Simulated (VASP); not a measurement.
# Ca27SbO26 (a cell with a defect) in VASP: electric field gradients with PBE

Aim: the electric field gradients of Ca27SbO26 (a cell with a defect) with PBE.

All numbers are computed with VASP 6.6.1; they aren't measurements. Logs are shortened: lines on timing, memory, paths and dates and some standing lists are left out, and cuts for length are marked.

## (1) The cell of the first run

The cell holds a defect, 54 atoms: a = 10.210 Å, b = 10.210 Å, c = 10.210 Å, α = 60.00°, β = 60.00°, γ = 60.00°.

## (2) Electric field gradients, PBE

Input file INCAR:

```
PREC = Accurate
ENCUT = 520
EDIFF = 1E-8
ISMEAR = -1
SIGMA = 0.01
LREAL = Auto
LASPH = True
NELM = 80
ALGO = Normal
ISIF = 2
LWAVE = False
LCHARG = False
GGA = PE
LEFG = True
NELECT = 432.0
NBANDS = 248
LUSENCCL = False
```

Input file KPOINTS:

```
Automatic mesh
0
Gamma
  2 2 2
```

Input file POSCAR:

```
Ca27SbO26
1.0
    0.0000000000      7.2195000000      7.2195000000
    7.2195000000      0.0000000000      7.2195000000
    7.2195000000      7.2195000000      0.0000000000
Ca Sb O
27 1 26
Direct
    0.0000000000      0.0000000000      0.0000000000
    0.0000000000      0.0000000000      0.3333333333
    0.0000000000      0.0000000000      0.6666666667
    0.0000000000      0.3333333333      0.0000000000
    0.0000000000      0.3333333333      0.3333333333
    0.0000000000      0.3333333333      0.6666666667
    0.0000000000      0.6666666667      0.0000000000
    0.0000000000      0.6666666667      0.3333333333
    0.0000000000      0.6666666667      0.6666666667
    0.3333333333      0.0000000000      0.0000000000
    0.3333333333      0.0000000000      0.3333333333
    0.3333333333      0.0000000000      0.6666666667
    0.3333333333      0.3333333333      0.0000000000
    0.3333333333      0.3333333333      0.3333333333
    0.3333333333      0.3333333333      0.6666666667
    0.3333333333      0.6666666667      0.0000000000
    0.3333333333      0.6666666667      0.3333333333
    0.3333333333      0.6666666667      0.6666666667
    0.6666666667      0.0000000000      0.0000000000
    0.6666666667      0.0000000000      0.3333333333
    0.6666666667      0.0000000000      0.6666666667
    0.6666666667      0.3333333333      0.0000000000
    0.6666666667      0.3333333333      0.3333333333
    0.6666666667      0.3333333333      0.6666666667
    0.6666666667      0.6666666667      0.0000000000
    0.6666666667      0.6666666667      0.3333333333
    0.6666666667      0.6666666667      0.6666666667
    0.1666666667      0.1666666667      0.1666666667
    0.1666666667      0.1666666667      0.5000000000
    0.1666666667      0.1666666667      0.8333333333
    0.1666666667      0.5000000000      0.1666666667
    0.1666666667      0.5000000000      0.5000000000
    0.1666666667      0.5000000000      0.8333333333
    0.1666666667      0.8333333333      0.1666666667
    0.1666666667      0.8333333333      0.5000000000
    0.1666666667      0.8333333333      0.8333333333
    0.5000000000      0.1666666667      0.1666666667
    0.5000000000      0.1666666667      0.5000000000
    0.5000000000      0.1666666667      0.8333333333
    0.5000000000      0.5000000000      0.1666666667
    0.5000000000      0.5000000000      0.5000000000
    0.5000000000      0.5000000000      0.8333333333
    0.5000000000      0.8333333333      0.1666666667
    0.5000000000      0.8333333333      0.5000000000
    0.5000000000      0.8333333333      0.8333333333
    0.8333333333      0.1666666667      0.1666666667
    0.8333333333      0.1666666667      0.5000000000
    0.8333333333      0.1666666667      0.8333333333
    0.8333333333      0.5000000000      0.1666666667
    0.8333333333      0.5000000000      0.5000000000
    0.8333333333      0.5000000000      0.8333333333
    0.8333333333      0.8333333333      0.1666666667
    0.8333333333      0.8333333333      0.5000000000
    0.8333333333      0.8333333333      0.8333333333
```

Potentials or basis: VASP PAW PBE potentials, release 64 (Ca_sv, Sb, O).

Launch:

```
$ cat potpaw_PBE.64/Ca_sv/POTCAR potpaw_PBE.64/Sb/POTCAR potpaw_PBE.64/O/POTCAR > POTCAR
$ mpirun -np 1 vasp_std > vasp.out
```

OUTCAR:

```text
PREC = Accurate
   ENCUT = 520
   EDIFF = 1E-8
   ISMEAR = -1
   LREAL = Auto
   LASPH = True
   NELM = 80
   ISIF = 2
   GGA = PE
   NELECT = 432.0

 ion  position               nearest neighbor table
   1  0.000  0.000  0.000-  30 2.41  34 2.41  36 2.41  46 2.41  48 2.41  52 2.41
   2  0.000  0.000  0.333-  34 2.41  46 2.41  35 2.41  28 2.41  47 2.41  53 2.41
   3  0.000  0.000  0.667-  36 2.41  48 2.41  29 2.41  47 2.41  35 2.41  54 2.41
   4  0.000  0.333  0.000-  30 2.41  46 2.41  33 2.41  28 2.41  49 2.41  51 2.41
   5  0.000  0.333  0.333-  28 2.41  47 2.41  49 2.41  29 2.41  31 2.41  50 2.41
   6  0.000  0.333  0.667-  29 2.41  30 2.41  48 2.41  51 2.41  50 2.41  32 2.41
[... 46 lines left out ...]
  53  0.833  0.833  0.500-  27 2.41  20 2.41   8 2.41   2 2.41  21 2.41   9 2.41
  54  0.833  0.833  0.833-   9 2.41  21 2.41  25 2.41  19 2.41   7 2.41   3 2.41

  LATTYP: Found a face centered cubic cell.
 ALAT       =    14.4390000000

  Lattice vectors:

 A1 = (   0.0000000000,   7.2195000000,   7.2195000000)
 A2 = (   7.2195000000,   0.0000000000,   7.2195000000)
 A3 = (   7.2195000000,   7.2195000000,   0.0000000000)

Analysis of symmetry for initial positions (statically):
=====================================================================
 Subroutine PRICEL returns:
 Original cell was already a primitive cell.

 Routine SETGRP: Setting up the symmetry group for a
 face centered cubic supercell.

 Subroutine GETGRP returns: Found 48 space group operations
 (whereof  6 operations were pure point group operations)
 out of a pool of 48 trial point group operations.

The static configuration has the point symmetry C_3v.
 The point group associated with its full space group is O_h .

Analysis of symmetry for dynamics (positions and initial velocities):
=====================================================================
 Subroutine PRICEL returns:
 Original cell was already a primitive cell.

 Routine SETGRP: Setting up the symmetry group for a
 face centered cubic supercell.

 Subroutine GETGRP returns: Found 48 space group operations
 (whereof  6 operations were pure point group operations)
 out of a pool of 48 trial point group operations.

The dynamic configuration has the point symmetry C_3v.
 The point group associated with its full space group is O_h .

 Subroutine INISYM returns: Found 48 space group operations
 (whereof  6 operations are pure point group operations),
 and found     1 'primitive' translations

----------------------------------------------------------------------------------------

                                     Primitive cell

  volume of cell :     752.5777

  direct lattice vectors                    reciprocal lattice vectors
     0.000000000  7.219500000  7.219500000    -0.069256874  0.069256874  0.069256874
     7.219500000  0.000000000  7.219500000     0.069256874 -0.069256874  0.069256874
     7.219500000  7.219500000  0.000000000     0.069256874  0.069256874 -0.069256874

  length of vectors
    10.209914814 10.209914814 10.209914814     0.119956424  0.119956424  0.119956424

  position of ions in fractional coordinates (direct lattice)
     0.000000000  0.000000000  0.000000000
     0.000000000  0.000000000  0.333333333
     0.000000000  0.000000000  0.666666667
     0.000000000  0.333333333  0.000000000
     0.000000000  0.333333333  0.333333333
     0.000000000  0.333333333  0.666666667
[... 46 lines left out ...]
     0.833333333  0.833333333  0.500000000
     0.833333333  0.833333333  0.833333333

  ion indices of the primitive-cell ions
   primitive index   ion index
                 1           1
                 2           2
[... 105 lines left out ...]
   NSW    =      0    number of steps for IOM
   IBRION =     -1    ionic relax: 0-MD 1-quasi-New 2-CG
   NFREE  =      0    steps in history (QN), initial steepest desc. (CG)
   ISIF   =      2    stress and relaxation
   ISYM   =      2    0-nonsym 1-usesym 2-fastsym
   POTIM  = 0.5000    time-step for ionic-motion
   TEBEG  =    0.0;   TEEND  =   0.0 temperature during run
   PSTRESS=    0.0 pullay stress
   NELECT =     432.0000    total number of electrons
   NUPDOWN=      -1.0000    fix difference up-down
   EMIN   =  10.00;   EMAX   =-10.00  energy-range for DOS
   EFERMI =   0.00;   METHOD = LEGACY
   ISMEAR =    -1;   SIGMA  =   0.01  broadening in eV -4-tet -1-fermi 0-gaus
   EFERMI_NEDOS =   21; number of points for ismear=-14 and -15
   IALGO  =     38    algorithm
   IMIX   =      4    mixing-type and parameters
     AMIX     =   0.40;   BMIX     =  1.00
     AMIX_MAG =   1.60;   BMIX_MAG =  1.00
  volume/ion in A,a.u.               =      13.94        94.05
  Fermi-wavevector in a.u.,A,eV,Ry     =   1.360564  2.571093 25.186211  1.851134
  Thomas-Fermi vector in A             =   2.487215
   LORBIT       =      0    0 simple, 1 ext, 2 COOP (PROOUT), +10 PAW based schemes
   GGA     = PE    functional components
   LHFCALC =     F    Hartree Fock is set to
   AEXX    =    0.0000 exact exchange contribution
   IVDW    =     0    specifies the selected vdW correction
   LEPSILON=     F    determine dielectric tensor
   LRPA    =     F    only Hartree local field effects (RPA)
 non-spin polarized calculation
  energy-cutoff  :      520.00
  volume of cell :      752.58
 maximum number of plane-waves:     20276
 NGX is ok and might be reduce to    80

 number of electron     432.0000004 magnetization

 Free energy of the ion-electron system (eV)
  ---------------------------------------------------
  ext. energy  EPLUGINS =         0.00000000
  ---------------------------------------------------
  free energy    TOTEN  =      -324.66004555 eV

  energy without entropy =     -324.66004555  energy(sigma->0) =     -324.66004555

 E-fermi :   4.5562     XC(G=0): -10.5706

 val. band max:        4.2418040009   @ k =   0.0000   0.0000   0.0000
 cond. band min:       6.1249927897   @ k =   0.5000   0.5000   0.0000
 fundamental gap:      1.8831887888
 Fermi energy:         4.5561564414

 k-point     1 :       0.0000    0.0000    0.0000
  band No.  band energies     occupation
      1     -35.1252      2.00000
      2     -35.0708      2.00000
      3     -35.0675      2.00000
      4     -35.0675      2.00000
      5     -35.0674      2.00000
      6     -35.0506      2.00000
[... 682 lines left out ...]
    227       7.9051      0.00000
    228       7.9419      0.00000
 [bands above 228 left out]

------------------------ aborting loop because EDIFF is reached ----------------------------------------

  FORCE on cell =-STRESS in cart. coord.  units (eV):
  Direction    XX          YY          ZZ          XY          YZ          ZX
  --------------------------------------------------------------------------------------
  -------------------------------------------------------------------------------------
  Total       48.9740305     48.9740305     48.9740305     -0.0000000     -0.0000000      0.0000000
  in kB      104.2617647    104.2617647    104.2617647     -0.0000000     -0.0000000      0.0000000
  external PRESSURE =     104.2617647 kB  Pullay stress =       0.0000000 kB

 VOLUME and BASIS-vectors are now :
 -----------------------------------------------------------------------------
  energy-cutoff  :      520.00
  volume of cell :      752.58
      direct lattice vectors                 reciprocal lattice vectors
     0.000000000  7.219500000  7.219500000    -0.069256874  0.069256874  0.069256874
     7.219500000  0.000000000  7.219500000     0.069256874 -0.069256874  0.069256874
     7.219500000  7.219500000  0.000000000     0.069256874  0.069256874 -0.069256874

 POSITION                                       TOTAL-FORCE (eV/Angst)
 -----------------------------------------------------------------------------------
      0.00000      0.00000      0.00000         0.177071      0.177071      0.177071
      2.40650      2.40650      0.00000        -0.000000      0.000000     -5.818696
      4.81300      4.81300      0.00000        -0.177071     -0.177071      0.177071
      2.40650      0.00000      2.40650        -0.000000     -5.818696      0.000000
      4.81300      2.40650      2.40650         5.818696      0.000000      0.000000
      7.21950      4.81300      2.40650        -0.045664      0.045664      0.000000
[... 46 lines left out ...]
      9.62600      9.62600     12.03250        -0.000000      0.000000     -0.329273
     12.03250     12.03250     12.03250         0.005458      0.005458      0.005458
 -----------------------------------------------------------------------------------
    total drift:                                0.000020      0.000020      0.000020

  FREE ENERGIE OF THE ION-ELECTRON SYSTEM (eV)
  ---------------------------------------------------
  free  energy   TOTEN  =      -324.6600455528 eV

  energy  without entropy=     -324.6600455528  energy(sigma->0) =     -324.66004555

 Electric field gradients (V/A^2)
---------------------------------------------------------------------
 ion       V_xx      V_yy      V_zz      V_xy      V_xz      V_yz
---------------------------------------------------------------------
   1      -0.000     0.000     0.000    -0.321    -0.321    -0.321
   2      19.949    19.949   -39.899    -0.001    -0.000    -0.000
   3       0.000     0.000    -0.001    -0.321     0.319     0.319
   4      19.949   -39.899    19.949    -0.000    -0.001    -0.000
   5     -39.898    19.949    19.949    -0.001    -0.001     0.000
   6      -1.073    -1.074     2.147     0.266    -0.001    -0.000
[... 46 lines left out ...]
  53       1.385     1.385    -2.770     0.000    -0.001    -0.001
  54      -0.000     0.000    -0.000     0.454     0.454     0.454
---------------------------------------------------------------------

 Electric field gradients after diagonalization (V/A^2)
 (convention: |V_zz| > |V_xx| > |V_yy|)
----------------------------------------------------------------------
 ion       V_xx      V_yy      V_zz     asymmetry (V_yy - V_xx)/ V_zz
----------------------------------------------------------------------
   1       0.321     0.321    -0.641       0.000
   2      19.950    19.948   -39.899       0.000
   3       0.321     0.319    -0.640       0.004
   4      19.950    19.948   -39.899       0.000
   5      19.949    19.949   -39.898       0.000
   6      -1.340    -0.807     2.147       0.248
[... 46 lines left out ...]
  53       1.385     1.385    -2.770       0.000
  54      -0.454    -0.454     0.907       0.000
----------------------------------------------------------------------

           NMR quadrupolar parameters

 Cq : quadrupolar parameter    Cq=e*Q*V_zz/h
 eta: asymmetry parameters     (V_yy - V_xx)/ V_zz
 Q  : nuclear electric quadrupole moment in mb (millibarn)
----------------------------------------------------------------------
 ion       Cq(MHz)       eta       Q (mb)
----------------------------------------------------------------------
   1      -0.002       0.000       1.000
   2      -0.096       0.000       1.000
   3      -0.002       0.004       1.000
   4      -0.096       0.000       1.000
   5      -0.096       0.000       1.000
   6       0.005       0.248       1.000
[... 46 lines left out ...]
  53      -0.007       0.000       1.000
  54       0.002       0.000       1.000
----------------------------------------------------------------------
```

Run time: 4.2 min. Hardware: 1 × NVIDIA H100 80GB with 1 thread of Intel Xeon Platinum 8481C at 2.70GHz (Sapphire Rapids), shared host; peak memory 1.9 GiB.

What came out:

| Item | Value |
| --- | --- |
| Free energy | -324.6600 eV |
| Largest force | 5.819 eV/Å |
| Largest electric field gradient by atom | Ca -0.6, -39.9, +2.1, +0.0 (each value once); Sb -0.0; O +3.6, +0.9, -2.8 (each value once) V/Å² |

Forces in eV/Å, atoms in the order of the input:
```
Ca   0.177  0.177  0.177
Ca   0.000  0.000 -5.819
Ca  -0.177 -0.177  0.177
Ca   0.000 -5.819  0.000
Ca   5.819  0.000  0.000
Ca  -0.046  0.046  0.000
Ca  -0.177  0.177 -0.177
Ca  -0.046  0.000  0.046
Ca   0.000  0.046  0.046
Ca  -5.819  0.000  0.000
Ca   0.000  5.819  0.000
Ca   0.046 -0.046  0.000
Ca   0.000  0.000  5.819
Ca  -0.177 -0.177 -0.177
Ca   0.177  0.177 -0.177
Ca   0.046  0.000 -0.046
Ca   0.177 -0.177  0.177
Ca   0.000 -0.046 -0.046
Ca   0.177 -0.177 -0.177
Ca   0.000 -0.046  0.046
Ca   0.046  0.000  0.046
Ca   0.000  0.046 -0.046
Ca  -0.177  0.177  0.177
Ca  -0.046  0.000 -0.046
Ca   0.046  0.046  0.000
Ca  -0.046 -0.046  0.000
Ca   0.000  0.000  0.000
Sb   0.000  0.000  0.000
O    0.381  0.381  0.000
O   -0.381 -0.381  0.000
O    0.381  0.000  0.381
O   -0.005  0.005  0.005
O    0.000 -0.381  0.381
O   -0.381  0.000 -0.381
O    0.000  0.381 -0.381
O    0.005 -0.005 -0.005
O    0.000  0.381  0.381
O    0.005 -0.005  0.005
O   -0.381  0.000  0.381
O    0.005  0.005 -0.005
O   -0.005 -0.005 -0.005
O    0.000  0.000  0.329
O   -0.381  0.381  0.000
O    0.000  0.329  0.000
O   -0.329  0.000  0.000
O    0.000 -0.381 -0.381
O    0.381  0.000 -0.381
O   -0.005  0.005 -0.005
O    0.381 -0.381  0.000
O    0.329  0.000  0.000
O    0.000 -0.329  0.000
O   -0.005 -0.005  0.005
O    0.000  0.000 -0.329
O    0.005  0.005  0.005
```

Electric field gradients, principal values (V/Å²):
```csv
atom,least,middle,greatest (by size)
1 Ca,0.321,0.321,-0.641
2 Ca,19.948,19.950,-39.899
3 Ca,0.319,0.321,-0.640
4 Ca,19.948,19.950,-39.899
5 Ca,19.949,19.949,-39.898
6 Ca,-0.807,-1.340,2.147
7 Ca,0.319,0.321,-0.640
8 Ca,-0.807,-1.340,2.147
9 Ca,-0.807,-1.341,2.148
10 Ca,19.948,19.950,-39.899
11 Ca,19.949,19.949,-39.898
12 Ca,-0.807,-1.340,2.147
13 Ca,19.949,19.949,-39.898
14 Ca,0.320,0.320,-0.640
15 Ca,0.319,0.320,-0.639
16 Ca,-0.807,-1.340,2.147
17 Ca,0.319,0.320,-0.639
18 Ca,-0.807,-1.341,2.147
19 Ca,0.319,0.321,-0.640
20 Ca,-0.807,-1.340,2.147
21 Ca,-0.807,-1.341,2.148
22 Ca,-0.807,-1.340,2.147
23 Ca,0.319,0.320,-0.639
24 Ca,-0.807,-1.341,2.147
25 Ca,-0.807,-1.341,2.148
26 Ca,-0.807,-1.341,2.147
27 Ca,0.000,0.000,0.000
28 Sb,0.000,0.000,-0.001
29 O,-0.011,-3.550,3.562
30 O,-0.010,-3.551,3.561
31 O,-0.011,-3.550,3.562
32 O,-0.452,-0.456,0.907
33 O,-0.012,-3.549,3.560
34 O,-0.010,-3.551,3.561
35 O,-0.012,-3.549,3.560
36 O,-0.453,-0.455,0.908
37 O,-0.011,-3.550,3.562
38 O,-0.452,-0.456,0.907
39 O,-0.012,-3.549,3.560
40 O,-0.452,-0.456,0.907
41 O,-0.452,-0.452,0.904
42 O,1.384,1.388,-2.772
43 O,-0.012,-3.549,3.560
44 O,1.384,1.388,-2.772
45 O,1.385,1.385,-2.770
46 O,-0.010,-3.551,3.561
47 O,-0.012,-3.549,3.560
48 O,-0.453,-0.455,0.908
49 O,-0.012,-3.549,3.560
50 O,1.384,1.388,-2.772
51 O,1.385,1.385,-2.770
52 O,-0.453,-0.455,0.908
53 O,1.385,1.385,-2.770
54 O,-0.454,-0.454,0.907
```

Caveat: the cell carries a net charge on a neutralising background, which shifts energy and pressure; the cell is charged against a uniform background, so pressure and absolute levels hang on convention; without QUAD_EFG the Cq values of the log hold for a quadrupole moment of 1 mb, not for the nuclei; spin-orbit coupling is left out, which moves the levels of the heavy elements.
